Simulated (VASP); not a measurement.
# Cu (Pmmn) in VASP: single point with PBEsol

Aim: the single point of Cu with PBEsol.

All numbers are computed with VASP 6.6.1; they aren't measurements. Logs are shortened: lines on timing, memory, paths and dates and some standing lists are left out, and cuts for length are marked.

## (1) The cell of the first run

The structure is orthorhombic, space group Pmmn (No. 59). Conventional cell: a = 2.556 Å, b = 3.615 Å, c = 2.556 Å, α = 90.00°, β = 90.00°, γ = 90.00°. Within 3.2 Å of Cu (site symmetry mm2) lie 12 Cu at 2.39 to 2.76 Å.

## (2) Single point, PBEsol (atoms displaced along a vibrational mode)

File INCAR:

```
ALGO = Normal ; EDIFF = 1E-6
ENCUT = 820 ; GGA = PS
GGA_COMPAT = F ; ISIF = 2
ISMEAR = 0 ; LASPH = T
LCHARG = F ; LREAL = F
LWAVE = F ; NBANDS = 26
NELM = 120 ; PREC = Accurate
SIGMA = 0.15
```

File KPOINTS:

```
k-points
0
Gamma
  18 18 14
```

File POSCAR:

```
Cu
1.0
    0.0000000000     -1.8075000000     -1.8075000000
    0.0000000000      1.8075000000     -1.8075000000
    3.6150000000      0.0000000000      0.0000000000
Cu
2
Direct
    0.4266486742      0.5000000000      0.5000000000
    0.0733513258      0.0000000000      0.0000000000
```

Potentials or basis: VASP PAW PBE potentials, release 64 (Cu_sv_GW).

Run with:

```console
> cat potpaw_PBE.64/Cu_sv_GW/POTCAR > POTCAR
> mpirun -np 1 vasp_std > vasp.out
```

OUTCAR:

```text
EDIFF = 1E-6
   ENCUT = 820
   GGA = PS
   ISIF = 2
   ISMEAR = 0
   LASPH = T
   LREAL = F
   NELM = 120
   PREC = Accurate

 ion  position               nearest neighbor table
   1  0.427  0.500  0.500-   2 2.39   2 2.39   2 2.39   2 2.39
   2  0.073  0.000  0.000-   1 2.39   1 2.39   1 2.39   1 2.39

  LATTYP: Found a simple tetragonal cell.
 ALAT       =     2.5561910140
 C/A-ratio  =     1.4142135624

  Lattice vectors:

 A1 = (   0.0000000000,  -1.8075000000,  -1.8075000000)
 A2 = (   0.0000000000,   1.8075000000,  -1.8075000000)
 A3 = (   3.6150000000,   0.0000000000,   0.0000000000)

Analysis of symmetry for initial positions (statically):
=====================================================================
 Subroutine PRICEL returns:
 Original cell was already a primitive cell.

 Routine SETGRP: Setting up the symmetry group for a
 simple tetragonal supercell.

 Subroutine GETGRP returns: Found  8 space group operations
 (whereof  4 operations were pure point group operations)
 out of a pool of 16 trial point group operations.

The static configuration has the point symmetry C_2v.
 The point group associated with its full space group is D_2h.

Analysis of symmetry for dynamics (positions and initial velocities):
=====================================================================
 Subroutine PRICEL returns:
 Original cell was already a primitive cell.

 Routine SETGRP: Setting up the symmetry group for a
 simple tetragonal supercell.

 Subroutine GETGRP returns: Found  8 space group operations
 (whereof  4 operations were pure point group operations)
 out of a pool of 16 trial point group operations.

The dynamic configuration has the point symmetry C_2v.
 The point group associated with its full space group is D_2h.

 Subroutine INISYM returns: Found  8 space group operations
 (whereof  4 operations are pure point group operations),
 and found     1 'primitive' translations

----------------------------------------------------------------------------------------

                                     Primitive cell

  volume of cell :      23.6208

  direct lattice vectors                    reciprocal lattice vectors
     0.000000000 -1.807500000 -1.807500000     0.000000000 -0.276625173 -0.276625173
     0.000000000  1.807500000 -1.807500000     0.000000000  0.276625173 -0.276625173
     3.615000000  0.000000000  0.000000000     0.276625173  0.000000000  0.000000000

  length of vectors
     2.556191014  2.556191014  3.615000000     0.391207071  0.391207071  0.276625173

  position of ions in fractional coordinates (direct lattice)
     0.426648674  0.500000000  0.500000000
     0.073351326  0.000000000  0.000000000

  ion indices of the primitive-cell ions
   primitive index   ion index
                 1           1
                 2           2

----------------------------------------------------------------------------------------

 KPOINTS: k-points

Automatic generation of k-mesh.
 Grid dimensions read from file:
 generate k-points for:   18   18   14

 Generating k-lattice:

  Cartesian coordinates                     Fractional coordinates (reciprocal lattice)
     0.000000000 -0.015368065 -0.015368065     0.055555556  0.000000000  0.000000000
     0.000000000  0.015368065 -0.015368065     0.000000000  0.055555556  0.000000000
     0.019758941  0.000000000  0.000000000     0.000000000  0.000000000  0.071428571

  Length of vectors
     0.021733726  0.021733726  0.019758941

  Shift w.r.t. Gamma in fractional coordinates (k-lattice)
     0.000000000  0.000000000  0.000000000

 Subroutine IBZKPT returns following result:
 ===========================================

 Found    800 irreducible k-points:

 Following reciprocal coordinates:
            Coordinates               Weight
  0.000000  0.000000  0.000000      1.000000
  0.055556  0.000000  0.000000      2.000000
  0.000000  0.055556  0.000000      2.000000
  0.111111  0.000000  0.000000      2.000000
  0.000000  0.111111  0.000000      2.000000
  0.166667  0.000000  0.000000      2.000000
[... 16 lines left out ...]
  0.166667  0.055556  0.000000      4.000000
 -0.055556  0.166667  0.000000      4.000000
 [... further k-points ...]
   k-points           NKPTS =    800   k-points in BZ     NKDIM =    800   number of bands    NBANDS=     26
   number of dos      NEDOS =    301   number of ions     NIONS =      2
   total plane-waves  NPLWV =  20736
   dimension x,y,z NGX =    24 NGY =   24 NGZ =   36
   dimension x,y,z NGXF=    48 NGYF=   48 NGZF=   72
   ions per type =               2
   NGX,Y,Z   is equivalent  to a cutoff of  15.61, 15.61, 16.56 a.u.
   NGXF,Y,Z  is equivalent  to a cutoff of  31.22, 31.22, 33.11 a.u.
 SYSTEM =  unknown system
   PREC   = accura    normal or accurate (medium, high low for compatibility)
   ISTART =      0    job   : 0-new  1-cont  2-samecut
   ICHARG =      2    charge: 1-file 2-atom 10-const
   ISPIN  =      1    spin polarized calculation?
   LNONCOLLINEAR =      F non collinear calculations
   LSORBIT =      F    spin-orbit coupling
   LASPH  =      T    aspherical Exc in radial PAW
   ENCUT  =  820.0 eV  60.27 Ry    7.76 a.u.   5.97  5.97  8.44*2*pi/ulx,y,z
   NELM   =    120;   NELMIN=  2; NELMDL= -5     # of ELM steps
   EDIFF  = 0.1E-05   stopping-criterion for ELM
   LREAL  =      F    real-space projection
   EDIFFG = 0.1E-04   stopping-criterion for IOM
   NSW    =      0    number of steps for IOM
   IBRION =     -1    ionic relax: 0-MD 1-quasi-New 2-CG
   NFREE  =      0    steps in history (QN), initial steepest desc. (CG)
   ISIF   =      2    stress and relaxation
   ISYM   =      2    0-nonsym 1-usesym 2-fastsym
   POTIM  = 0.5000    time-step for ionic-motion
   TEBEG  =    0.0;   TEEND  =   0.0 temperature during run
   PSTRESS=    0.0 pullay stress
   NELECT =      38.0000    total number of electrons
   NUPDOWN=      -1.0000    fix difference up-down
   EMIN   =  10.00;   EMAX   =-10.00  energy-range for DOS
   EFERMI =   0.00;   METHOD = LEGACY
   ISMEAR =     0;   SIGMA  =   0.15  broadening in eV -4-tet -1-fermi 0-gaus
   EFERMI_NEDOS =   21; number of points for ismear=-14 and -15
   IALGO  =     38    algorithm
   IMIX   =      4    mixing-type and parameters
     AMIX     =   0.40;   BMIX     =  1.00
     AMIX_MAG =   1.60;   BMIX_MAG =  1.00
  volume/ion in A,a.u.               =      11.81        79.70
  Fermi-wavevector in a.u.,A,eV,Ry     =   1.918246  3.624960 50.064940  3.679669
  Thomas-Fermi vector in A             =   2.953290
   LORBIT       =      0    0 simple, 1 ext, 2 COOP (PROOUT), +10 PAW based schemes
   GGA     = PS    functional components
   LHFCALC =     F    Hartree Fock is set to
   AEXX    =    0.0000 exact exchange contribution
   IVDW    =     0    specifies the selected vdW correction
   LEPSILON=     F    determine dielectric tensor
   LRPA    =     F    only Hartree local field effects (RPA)
 non-spin polarized calculation
 Gauss-broadening in eV      SIGMA  =   0.15
  energy-cutoff  :      820.00
  volume of cell :       23.62
 maximum number of plane-waves:      1282
   NGX = 11   NGY = 11   NGZ = 17

 number of electron      37.9999993 magnetization

 Free energy of the ion-electron system (eV)
  ---------------------------------------------------
  ext. energy  EPLUGINS =         0.00000000
  ---------------------------------------------------
  free energy    TOTEN  =        -8.54016338 eV

  energy without entropy =       -8.53321124  energy(sigma->0) =       -8.53668731

 E-fermi :   7.4195     XC(G=0): -13.5298

 val. band max:        7.4120269192   @ k =   0.1667   0.1111   0.2857
 cond. band min:       7.4243182216   @ k =   0.3889   0.2222   0.4286
 fundamental gap:      0.0122913024
 Fermi energy:         7.4195418722

 k-point     1 :       0.0000    0.0000    0.0000
  band No.  band energies     occupation
      1    -104.8898      2.00000
      2    -104.8624      2.00000
      3     -62.4912      2.00000
      4     -62.3992      2.00000
      5     -62.3731      2.00000
      6     -62.3462      2.00000
[... 18 lines left out ...]
     25      26.5695      0.00000
     26      30.6720      0.00000

 k-point     2 :       0.0556    0.0000    0.0000
  band No.  band energies     occupation
      1    -104.8896      2.00000
      2    -104.8623      2.00000
      3     -62.4906      2.00000
      4     -62.3989      2.00000
      5     -62.3747      2.00000
      6     -62.3465      2.00000
[... 18 lines left out ...]
     25      26.8169      0.00000
     26      30.1204      0.00000

 k-point     3 :       0.0000    0.0556    0.0000
  band No.  band energies     occupation
      1    -104.8895      2.00000
      2    -104.8625      2.00000
      3     -62.4900      2.00000
      4     -62.4009      2.00000
      5     -62.3732      2.00000
      6     -62.3472      2.00000
[... 18 lines left out ...]
     25      27.3683      0.00000
     26      29.8778      0.00000

 k-point     4 :       0.1111    0.0000    0.0000
  band No.  band energies     occupation
      1    -104.8889      2.00000
      2    -104.8623      2.00000
      3     -62.4891      2.00000
      4     -62.3982      2.00000
      5     -62.3790      2.00000
      6     -62.3518      2.00000
[... 18 lines left out ...]
     25      27.7644      0.00000
     26      28.6741      0.00000
[... 496 lines left out ...]
      1    -104.8882      2.00000
      2    -104.8626      2.00000
      3     -62.4857      2.00000
      4     -62.4049      2.00000
      5     -62.3750      2.00000
      6     -62.3503      2.00000
[... 18 lines left out ...]
     25      28.5318      0.00000
     26      29.3103      0.00000

 k-point    23 :       0.1667    0.0556    0.0000
  band No.  band energies     occupation
      1    -104.8875      2.00000
      2    -104.8620      2.00000
      3     -62.4851      2.00000
      4     -62.3987      2.00000
      5     -62.3852      2.00000
      6     -62.3606      2.00000
[... 18 lines left out ...]
     25      27.0869      0.00000
     26      27.5519      0.00000

 k-point    24 :      -0.0556    0.1667    0.0000
  band No.  band energies     occupation
      1    -104.8866      2.00000
      2    -104.8630      2.00000
      3     -62.4797      2.00000
      4     -62.4112      2.00000
      5     -62.3771      2.00000
      6     -62.3550      2.00000
[... 18 lines left out ...]
     25      26.7909      0.00000
     26      27.6904      0.00000

 [... further k-points ...]
[... 5 lines left out ...]
  --------------------------------------------------------------------------------------
  -------------------------------------------------------------------------------------
  Total        0.4379076     -0.8383327     -0.8383327      0.0000000     -0.4780031      0.0000000
  in kB       29.7028514    -56.8632993    -56.8632993      0.0000000    -32.4224931      0.0000000
  external PRESSURE =     -28.0079157 kB  Pullay stress =       0.0000000 kB

 VOLUME and BASIS-vectors are now :
 -----------------------------------------------------------------------------
  energy-cutoff  :      820.00
  volume of cell :       23.62
      direct lattice vectors                 reciprocal lattice vectors
     0.000000000 -1.807500000 -1.807500000     0.000000000 -0.276625173 -0.276625173
     0.000000000  1.807500000 -1.807500000     0.000000000  0.276625173 -0.276625173
     3.615000000  0.000000000  0.000000000     0.276625173  0.000000000  0.000000000

 POSITION                                       TOTAL-FORCE (eV/Angst)
 -----------------------------------------------------------------------------------
      1.80750      0.13258     -1.67492         0.000000     -0.776967     -0.776967
      0.00000     -0.13258     -0.13258         0.000000      0.776967      0.776967
 -----------------------------------------------------------------------------------
    total drift:                               -0.000000      0.000000      0.000000

  FREE ENERGIE OF THE ION-ELECTRON SYSTEM (eV)
  ---------------------------------------------------
  free  energy   TOTEN  =        -8.5401633811 eV

  energy  without entropy=       -8.5332112424  energy(sigma->0) =       -8.53668731
```

Run time: 7.2 min. Hardware: 1 thread of AMD EPYC 9R45 (Zen 5), shared host; peak memory 0.9 GiB.

Results:

```
Free energy            : -8.5402 eV
Pressure               : -2.8 GPa
Largest force          : 1.099 eV/Å
Band gap on the k mesh : zero (bands 19 and 20 overlap by 7.18 eV)
```

Forces in eV/Å, atoms in the order of the input:
```
Cu   0.000 -0.777 -0.777
Cu   0.000  0.777  0.777
```

Stress tensor (GPa, compression positive):
```
 2.97  0.00  0.00
 0.00 -5.69 -3.24
 0.00 -3.24 -5.69
```

Caveat: the cell differs from its parent crystal (atoms displaced along a vibrational mode); the stress differs along the axes, from -6 to 3 GPa; the PAW data sets were made with another functional, which shifts forces and pressure a little.
